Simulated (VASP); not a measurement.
# Mg (P6_3/mmc) in VASP: a series of runs

Mg is run at these levels: PBEsol; tasks: relaxation of cell and atoms, single point.

Program: VASP 6.6.1. These are calculated values, not measurements. Logs are shortened: lines on timing, memory, paths and dates and some standing lists are left out, and cuts for length are marked.

## Step 1: The cell of the first run

It takes space group P6_3/mmc (No. 194, hexagonal). Conventional cell: a = 3.209 Å, b = 3.209 Å, c = 5.210 Å, α = 90.00°, β = 90.00°, γ = 120.00°. Within 4.2 Å of Mg (site symmetry -6m2) lie 12 Mg at 3.20 to 3.21 Å.

## Step 2: Relaxation of cell and atoms, PBEsol

INCAR reads:

```
SYSTEM = Mg
  PREC = Accurate
  ENCUT = 600
  EDIFF = 1E-7
  ISMEAR = 0
  SIGMA = 0.1
  LREAL = .FALSE.
  LASPH = .TRUE.
  NELM = 120
  ALGO = Normal
  ISIF = 3
  LWAVE = .FALSE.
  LCHARG = .FALSE.
  GGA = PS
  IBRION = 2
  NSW = 100
  EDIFFG = -0.002
  GGA_COMPAT = .FALSE.
  NELMIN = 4
```

KPOINTS reads:

```
regular mesh
0
G
  12 12 8
  0 0 0
```

POSCAR reads:

```
Mg
1.0
    3.2093000000      0.0000000000      0.0000000000
   -1.6046500000      2.7793353300      0.0000000000
    0.0000000000      0.0000000000      5.2103000000
Mg
2
Direct
    0.3333333300      0.6666666700      0.2500000000
    0.6666666700      0.3333333300      0.7500000000
```

Potentials or basis: VASP PAW PBE potentials, release 64 (Mg).

On the command line:

```
> cat potpaw_PBE.64/Mg/POTCAR > POTCAR
> mpirun -np 1 vasp_std > vasp.out
```

OUTCAR:

```text
SYSTEM = Mg
   PREC = Accurate
   ENCUT = 600
   EDIFF = 1E-7
   ISMEAR = 0
   LREAL = .FALSE.
   LASPH = .TRUE.
   NELM = 120
   ISIF = 3
   GGA = PS
   IBRION = 2
   NSW = 100
   EDIFFG = -0.002
   NELMIN = 4

 ion  position               nearest neighbor table
   1  0.333  0.667  0.250-   2 3.20   2 3.20   2 3.20   2 3.20   2 3.20   2 3.20
   2  0.667  0.333  0.750-   1 3.20   1 3.20   1 3.20   1 3.20   1 3.20   1 3.20

  LATTYP: Found a hexagonal cell.
 ALAT       =     3.2093000000
 C/A-ratio  =     1.6235004518

  Lattice vectors:

 A1 = (   3.2093000000,   0.0000000000,   0.0000000000)
 A2 = (  -1.6046500000,   2.7793353300,   0.0000000000)
 A3 = (   0.0000000000,   0.0000000000,   5.2103000000)

Analysis of symmetry for initial positions (statically):
=====================================================================
 Subroutine PRICEL returns:
 Original cell was already a primitive cell.

 Routine SETGRP: Setting up the symmetry group for a
 hexagonal supercell.

 Subroutine GETGRP returns: Found 24 space group operations
 (whereof 12 operations were pure point group operations)
 out of a pool of 24 trial point group operations.

The static configuration has the point symmetry D_3d.
 The point group associated with its full space group is D_6h.

Analysis of symmetry for dynamics (positions and initial velocities):
=====================================================================
 Subroutine PRICEL returns:
 Original cell was already a primitive cell.

 Routine SETGRP: Setting up the symmetry group for a
 hexagonal supercell.

 Subroutine GETGRP returns: Found 24 space group operations
 (whereof 12 operations were pure point group operations)
 out of a pool of 24 trial point group operations.

The dynamic configuration has the point symmetry D_3d.
 The point group associated with its full space group is D_6h.

 Subroutine INISYM returns: Found 24 space group operations
 (whereof 12 operations are pure point group operations),
 and found     1 'primitive' translations

----------------------------------------------------------------------------------------

                                     Primitive cell

  volume of cell :      46.4744

  direct lattice vectors                    reciprocal lattice vectors
     3.209300000  0.000000000  0.000000000     0.311594429  0.179899127  0.000000000
    -1.604650000  2.779335330  0.000000000     0.000000000  0.359798254  0.000000000
     0.000000000  0.000000000  5.210300000     0.000000000  0.000000000  0.191927528

  length of vectors
     3.209300000  3.209300001  5.210300000     0.359798255  0.359798254  0.191927528

  position of ions in fractional coordinates (direct lattice)
     0.333333330  0.666666670  0.250000000
     0.666666670  0.333333330  0.750000000

  ion indices of the primitive-cell ions
   primitive index   ion index
                 1           1
                 2           2

----------------------------------------------------------------------------------------

 KPOINTS: regular mesh

Automatic generation of k-mesh.
 Grid dimensions read from file:
 generate k-points for:   12   12    8

 Generating k-lattice:

  Cartesian coordinates                     Fractional coordinates (reciprocal lattice)
     0.025966202  0.014991594  0.000000000     0.083333333 -0.000000000  0.000000000
     0.000000000  0.029983188  0.000000000     0.000000000  0.083333333  0.000000000
     0.000000000  0.000000000  0.023990941     0.000000000  0.000000000  0.125000000

  Length of vectors
     0.029983188  0.029983188  0.023990941

  Shift w.r.t. Gamma in fractional coordinates (k-lattice)
     0.000000000  0.000000000  0.000000000

 Subroutine IBZKPT returns following result:
 ===========================================

 Found     95 irreducible k-points:

 Following reciprocal coordinates:
            Coordinates               Weight
  0.000000  0.000000  0.000000      1.000000
  0.083333 -0.000000  0.000000      6.000000
  0.166667  0.000000  0.000000      6.000000
  0.250000 -0.000000  0.000000      6.000000
  0.333333  0.000000  0.000000      6.000000
  0.416667  0.000000  0.000000      6.000000
[... 16 lines left out ...]
  0.250000 -0.000000  0.125000     12.000000
  0.333333  0.000000  0.125000     12.000000
 [... further k-points ...]
   k-points           NKPTS =     95   k-points in BZ     NKDIM =     95   number of bands    NBANDS=      6
   number of dos      NEDOS =    301   number of ions     NIONS =      2
   total plane-waves  NPLWV =  32928
   dimension x,y,z NGX =    28 NGY =   28 NGZ =   42
   dimension x,y,z NGXF=    56 NGYF=   56 NGZF=   84
   ions per type =               2
   NGX,Y,Z   is equivalent  to a cutoff of  14.50, 14.50, 13.40 a.u.
   NGXF,Y,Z  is equivalent  to a cutoff of  29.01, 29.01, 26.80 a.u.
 SYSTEM =  Mg
   PREC   = accura    normal or accurate (medium, high low for compatibility)
   ISTART =      0    job   : 0-new  1-cont  2-samecut
   ICHARG =      2    charge: 1-file 2-atom 10-const
   ISPIN  =      1    spin polarized calculation?
   LNONCOLLINEAR =      F non collinear calculations
   LSORBIT =      F    spin-orbit coupling
   LASPH  =      T    aspherical Exc in radial PAW
   ENCUT  =  600.0 eV  44.10 Ry    6.64 a.u.   6.41  6.41 10.41*2*pi/ulx,y,z
   NELM   =    120;   NELMIN=  4; NELMDL= -5     # of ELM steps
   EDIFF  = 0.1E-06   stopping-criterion for ELM
   LREAL  =      F    real-space projection
   EDIFFG = -.2E-02   stopping-criterion for IOM
   NSW    =    100    number of steps for IOM
   IBRION =      2    ionic relax: 0-MD 1-quasi-New 2-CG
   NFREE  =      1    steps in history (QN), initial steepest desc. (CG)
   ISIF   =      3    stress and relaxation
   ISYM   =      2    0-nonsym 1-usesym 2-fastsym
   POTIM  = 0.5000    time-step for ionic-motion
   TEBEG  =    0.0;   TEEND  =   0.0 temperature during run
   PSTRESS=    0.0 pullay stress
   NELECT =       4.0000    total number of electrons
   NUPDOWN=      -1.0000    fix difference up-down
   EMIN   =  10.00;   EMAX   =-10.00  energy-range for DOS
   EFERMI =   0.00;   METHOD = LEGACY
   ISMEAR =     0;   SIGMA  =   0.10  broadening in eV -4-tet -1-fermi 0-gaus
   EFERMI_NEDOS =   21; number of points for ismear=-14 and -15
   IALGO  =     38    algorithm
   IMIX   =      4    mixing-type and parameters
     AMIX     =   0.40;   BMIX     =  1.00
     AMIX_MAG =   1.60;   BMIX_MAG =  1.00
  volume/ion in A,a.u.               =      23.24       156.81
  Fermi-wavevector in a.u.,A,eV,Ry     =   0.722809  1.365911  7.108401  0.522453
  Thomas-Fermi vector in A             =   1.812866
   LORBIT       =      0    0 simple, 1 ext, 2 COOP (PROOUT), +10 PAW based schemes
   GGA     = PS    functional components
   LHFCALC =     F    Hartree Fock is set to
   AEXX    =    0.0000 exact exchange contribution
   IVDW    =     0    specifies the selected vdW correction
   LEPSILON=     F    determine dielectric tensor
   LRPA    =     F    only Hartree local field effects (RPA)
 conjugate gradient relaxation of ions
 non-spin polarized calculation
 Gauss-broadening in eV      SIGMA  =   0.10
  energy-cutoff  :      600.00
  volume of cell :       46.47
 maximum number of plane-waves:      1578
 NGX is ok and might be reduce to    28

--------------------------------------- Ionic step        1  -------------------------------------------

 number of electron       4.0000000 magnetization

 Free energy of the ion-electron system (eV)
  ---------------------------------------------------
  ext. energy  EPLUGINS =         0.00000000
  ---------------------------------------------------
  free energy    TOTEN  =        -3.44088203 eV

  energy without entropy =       -3.43598457  energy(sigma->0) =       -3.43843330

------------------------ aborting loop because EDIFF is reached ----------------------------------------

  FORCE on cell =-STRESS in cart. coord.  units (eV):
  Direction    XX          YY          ZZ          XY          YZ          ZX
  --------------------------------------------------------------------------------------
  -------------------------------------------------------------------------------------
  Total       -0.2640950     -0.2640950     -0.5232056      0.0000000      0.0000000      0.0000000
  in kB       -9.1045132     -9.1045132    -18.0371944      0.0000000      0.0000000      0.0000000
  external PRESSURE =     -12.0820736 kB  Pullay stress =       0.0000000 kB

 VOLUME and BASIS-vectors are now :
 -----------------------------------------------------------------------------
  energy-cutoff  :      600.00
  volume of cell :       46.47
      direct lattice vectors                 reciprocal lattice vectors
     3.209300000  0.000000000  0.000000000     0.311594429  0.179899127  0.000000000
    -1.604650000  2.779335330  0.000000000     0.000000000  0.359798254  0.000000000
     0.000000000  0.000000000  5.210300000     0.000000000  0.000000000  0.191927528
[... 217 lines left out ...]
 POSITION                                       TOTAL-FORCE (eV/Angst)
 -----------------------------------------------------------------------------------
     -0.00000      1.84228      1.27254        -0.000000      0.000000      0.000000
      1.59546      0.92114      3.81761         0.000000     -0.000000      0.000000
 -----------------------------------------------------------------------------------
    total drift:                                0.000000     -0.000000      0.000000

  FREE ENERGIE OF THE ION-ELECTRON SYSTEM (eV)
  ---------------------------------------------------
  free  energy   TOTEN  =        -3.4485701740 eV

  energy  without entropy=       -3.4445954378  energy(sigma->0) =       -3.44658281

--------------------------------------- Ionic step        8  -------------------------------------------

 number of electron       4.0000000 magnetization

 Free energy of the ion-electron system (eV)
  ---------------------------------------------------
  ext. energy  EPLUGINS =         0.00000000
  ---------------------------------------------------
  free energy    TOTEN  =        -3.44857651 eV

  energy without entropy =       -3.44459655  energy(sigma->0) =       -3.44658653

 E-fermi :   2.6323     XC(G=0):  -8.6013

 val. band max:        2.6265469810   @ k =   0.4167   0.1667   0.5000
 cond. band min:       2.6556455150   @ k =   0.3333   0.3333   0.3750
 fundamental gap:      0.0290985341
 Fermi energy:         2.6322909359

 k-point     1 :       0.0000    0.0000    0.0000
  band No.  band energies     occupation
      1      -4.3178      2.00000
      2       1.0767      2.00000
      3       1.6315      2.00000
      4      13.5697      0.00000
      5      13.5697      0.00000
      6      13.6893      0.00000

 k-point     2 :       0.0833   -0.0000    0.0000
  band No.  band energies     occupation
      1      -4.1807      2.00000
      2       1.2013      2.00000
      3       1.7640      2.00000
      4      11.3070      0.00000
      5      12.3706      0.00000
      6      13.2190      0.00000
[... 181 lines left out ...]
 k-point    23 :       0.2500   -0.0000    0.1250
  band No.  band energies     occupation
      1      -3.0018      2.00000
      2       1.1852      2.00000
      3       3.9301      0.00000
      4       6.5509      0.00000
      5      10.1021      0.00000
      6      10.6149      0.00000

 k-point    24 :       0.3333    0.0000    0.1250
  band No.  band energies     occupation
      1      -2.0600      2.00000
      2       2.0570      2.00000
      3       4.0493      0.00000
      4       5.1823      0.00000
      5       8.1465      0.00000
      6      10.0443      0.00000

 [... further k-points ...]

------------------------ aborting loop because EDIFF is reached ----------------------------------------

  FORCE on cell =-STRESS in cart. coord.  units (eV):
  Direction    XX          YY          ZZ          XY          YZ          ZX
  --------------------------------------------------------------------------------------
  -------------------------------------------------------------------------------------
  Total       -0.0010080     -0.0010080      0.0008065      0.0000000      0.0000000      0.0000000
  in kB       -0.0359401     -0.0359401      0.0287553      0.0000000      0.0000000      0.0000000
  external PRESSURE =      -0.0143750 kB  Pullay stress =       0.0000000 kB

 VOLUME and BASIS-vectors are now :
 -----------------------------------------------------------------------------
  energy-cutoff  :      600.00
  volume of cell :       44.93
      direct lattice vectors                 reciprocal lattice vectors
     3.191919826 -0.000000000  0.000000000     0.313291077  0.180878688 -0.000000000
    -1.595959913  2.764283657 -0.000000000     0.000000000  0.361757375 -0.000000000
     0.000000000  0.000000000  5.092648907     0.000000000  0.000000000  0.196361465

 POSITION                                       TOTAL-FORCE (eV/Angst)
 -----------------------------------------------------------------------------------
     -0.00000      1.84286      1.27316        -0.000000     -0.000000      0.000000
      1.59596      0.92143      3.81949         0.000000      0.000000     -0.000000
 -----------------------------------------------------------------------------------
    total drift:                                0.000000     -0.000000      0.000000

  FREE ENERGIE OF THE ION-ELECTRON SYSTEM (eV)
  ---------------------------------------------------
  free  energy   TOTEN  =        -3.4485765080 eV

  energy  without entropy=       -3.4445965477  energy(sigma->0) =       -3.44658653

 reached required accuracy - stopping structural energy minimisation
```

It took 70 s on 1 thread of Intel Xeon 8481C, shared host; peak memory 0.2 GiB.

Results:

```yaml
Free_energy: -3.4486 eV
Relaxed_volume: 22.47 Å³/atom
Relaxed_cell: a = 3.192 Å, b = 3.192 Å, c = 5.093 Å, α = 90.00°, β = 90.00°, γ = 120.00°
Space_group_after_relaxing_to_0.1_Å: P6_3/mmc (No. 194)
Energy_gained_by_relaxing: 3.8 meV/atom
Ionic_steps: 8
Pressure_after_relaxing: 0.0 GPa
Band_gap_on_the_k_mesh: zero (bands 2 and 3 overlap by 2.03 eV)
```

Step by step:
```csv
step,energy change (eV),largest force (eV/Å),pressure (GPa),volume (Å³)
1,0.0000,0.0000,-1.21,46.47
2,-0.0066,0.0000,-0.32,45.31
3,-0.0073,0.0000,0.07,44.84
4,-0.0073,0.0000,0.10,44.81
5,-0.0076,0.0000,0.07,44.84
6,-0.0077,0.0000,0.04,44.88
7,-0.0077,0.0000,0.04,44.88
8,-0.0077,0.0000,0.00,44.93
```

Final structure:
```yaml
crystal:
  lattice:
    - [3.19192, 0.00000, 0.00000]
    - [-1.59596, 2.76428, 0.00000]
    - [0.00000, 0.00000, 5.09265]
  atoms:
    - { symbol: Mg, position: [0.33333, 0.66667, 0.25000] }
    - { symbol: Mg, position: [0.66667, 0.33333, 0.75000] }
```

Levels at points of the mesh, in eV from the Fermi level:
```tsv
k point	band 1	band 2	band 3	band 4	band 5
(0.00, 0.00, 0.00)	-6.95	-1.56	-1.00	10.94	10.94
(0.50, 0.00, 0.00)	-2.15	-2.14	2.79	3.14	3.53
(0.00, 0.00, 0.50)	-5.51	-5.51	5.44	5.44	11.71
(0.50, 0.00, 0.50)	-1.07	-1.07	-0.39	-0.39	8.09
```

Caveat: the PAW data sets were made with another functional, which shifts forces and pressure a little.

## Step 3: Single point, PBEsol

INCAR reads:

```
SYSTEM = Mg
PREC = Accurate ; ENCUT = 600
EDIFF = 1E-6 ; ISMEAR = 0
SIGMA = 0.1 ; LREAL = .False.
LASPH = .True. ; NELM = 120
ALGO = Normal ; ISIF = 2
LWAVE = .False. ; LCHARG = .True.
GGA = PS ; LELF = .True.
LVHAR = .True. ; NBANDS = 9
GGA_COMPAT = .False.
```

KPOINTS reads:

```
Automatic mesh
0
Gamma
  6 6 4
  0 0 0
```

POSCAR is that of step 2.

Potentials or basis: VASP PAW PBE potentials, release 64 (Mg).

On the command line:

```
> cat potpaw_PBE.64/Mg/POTCAR > POTCAR
> mpirun -np 1 vasp_std > vasp.out
```

Wall time 14 s (1 thread of Intel Xeon 8481C, shared host); peak memory 0.17 GiB.

Results (log left out):

* Free energy: -3.3798 eV
* Pressure: -1.1 GPa
* Band gap on the k mesh: zero (bands 2 and 3 overlap by 1.56 eV)

Stress tensor (GPa, compression positive):
```
-1.17  0.00  0.00
 0.00 -1.17  0.00
 0.00  0.00 -1.06
```

Levels at points of the mesh, in eV from the Fermi level:
| k point | band 1 | band 2 | band 3 | band 4 | band 5 | band 6 |
| --- | --- | --- | --- | --- | --- | --- |
| (0.00, 0.00, 0.00) | -6.74 | -1.53 | -1.10 | 10.99 | 10.99 | 11.09 |
| (0.50, 0.00, 0.00) | -1.98 | -1.98 | 2.78 | 3.15 | 3.38 | 3.80 |
| (0.00, 0.00, 0.50) | -5.36 | -5.36 | 5.13 | 5.13 | 11.74 | 11.74 |
| (0.50, 0.00, 0.50) | -0.95 | -0.95 | -0.31 | -0.31 | 8.11 | 8.11 |

Caveat: the k points lie up to 0.38 Å⁻¹ apart, too coarse for converged energies and pressures of a metal; the PAW data sets were made with another functional, which shifts forces and pressure a little.

## Step 4: Relaxation of cell and atoms, PBEsol

This run uses another cell than the first one, of 22.48 Å³/atom.

INCAR reads:

```
ALGO = Normal
EDIFF = 1E-7
EDIFFG = -0.001
ENCUT = 600
GGA = PS
GGA_COMPAT = False
IBRION = 2
ISIF = 3
ISMEAR = -1
LASPH = True
LCHARG = False
LREAL = False
LWAVE = False
NELM = 120
NELMIN = 4
NSW = 80
PREC = Accurate
SIGMA = 0.15
```

KPOINTS reads:

```
k-points
0
Gamma
  12 12 8
```

POSCAR reads:

```
Mg
1.0
    3.1925957490      0.0000000000      0.0000000000
   -1.5962978745      2.7648690227      0.0000000000
    0.0000000000      0.0000000000      5.0942240221
Mg
2
Direct
    0.3333333333      0.6666666667      0.2500000000
    0.6666666667      0.3333333333      0.7500000000
```

On the command line:

```
> cat potpaw_PBE.64/Mg/POTCAR > POTCAR
> mpirun -np 1 vasp_std > vasp.out
```

Wall time 49 s (1 thread of Intel Xeon 8481C, shared host); peak memory 0.2 GiB.

Results (log left out):

| Property | Result |
| --- | --- |
| Free energy | -3.4769 eV |
| Relaxed volume | 22.53 Å³/atom |
| Relaxed cell | a = 3.188 Å, b = 3.188 Å, c = 5.119 Å, α = 90.00°, β = 90.00°, γ = 120.00° |
| Space group after relaxing (to 0.1 Å) | P6_3/mmc (No. 194) |
| Energy gained by relaxing | 0.1 meV/atom |
| Ionic steps | 6 |
| Pressure after relaxing | 0.0 GPa |
| Band gap on the k mesh | zero (bands 2 and 3 overlap by 2.11 eV) |

The path:
| step | energy change (eV) | largest force (eV/Å) | pressure (GPa) | volume (Å³) |
| --- | --- | --- | --- | --- |
| 1 | 0.0000 | 0.0000 | 0.07 | 44.97 |
| 2 | -0.0001 | 0.0000 | 0.02 | 45.03 |
| 3 | -0.0002 | 0.0000 | -0.07 | 45.13 |
| 4 | -0.0002 | 0.0000 | -0.06 | 45.12 |
| 5 | -0.0002 | 0.0000 | -0.01 | 45.07 |
| 6 | -0.0002 | 0.0000 | 0.00 | 45.05 |

Final structure:
```
CELL_PARAMETERS angstrom
3.18785 0.00000 0.00000
-1.59392 2.76076 0.00000
0.00000 0.00000 5.11889
ATOMIC_POSITIONS crystal
Mg 0.33333 0.66667 0.25000
Mg 0.66667 0.33333 0.75000
```

Levels at points of the mesh, in eV from the Fermi level:
```csv
k point,band 1,band 2,band 3,band 4,band 5
"(0.00, 0.00, 0.00)",-6.99,-1.64,-1.11,10.94,10.94
"(0.50, 0.00, 0.00)",-2.18,-2.16,2.72,3.07,3.43
"(0.00, 0.00, 0.50)",-5.56,-5.56,5.28,5.28,11.70
"(0.50, 0.00, 0.50)",-1.11,-1.11,-0.43,-0.43,8.08
```

Caveat: the PAW data sets were made with another functional, which shifts forces and pressure a little.

## Step 5: The runs side by side

| task | cell | k mesh | smearing | gap on the mesh (eV) | pressure (GPa) | relaxed volume (Å³/atom) |
| --- | --- | --- | --- | --- | --- | --- |
| relaxation of cell and atoms | relaxed from a = 3.209, b = 3.209, c = 5.210 Å, angles 90.0, 90.0, 120.0°, 2 atoms | 12 × 12 × 8 | gaussian 0.1 eV | none | 0.0 | 22.47 |
| single point | a = 3.209, b = 3.209, c = 5.210 Å, angles 90.0, 90.0, 120.0°, 2 atoms | 6 × 6 × 4 | gaussian 0.1 eV | none | -1.1 | - |
| relaxation of cell and atoms | relaxed from a = 3.193, b = 3.193, c = 5.094 Å, angles 90.0, 90.0, 120.0°, 2 atoms | 12 × 12 × 8 | fermi-dirac 0.15 eV | none | 0.0 | 22.53 |

Alike in all rows: level PBEsol; potentials or basis VASP PAW PBE potentials, release 64 (Mg); no spin polarisation; cutoff (eV) 600.

Caveats: some runs use coarse meshes; the PAW data sets were made with another functional, which shifts forces and pressure a little.

Total energies depend on the potentials used, so only differences within one code and one set of settings carry meaning.

The gap in the log of VASP goes by the Fermi energy; the results here count the filled bands.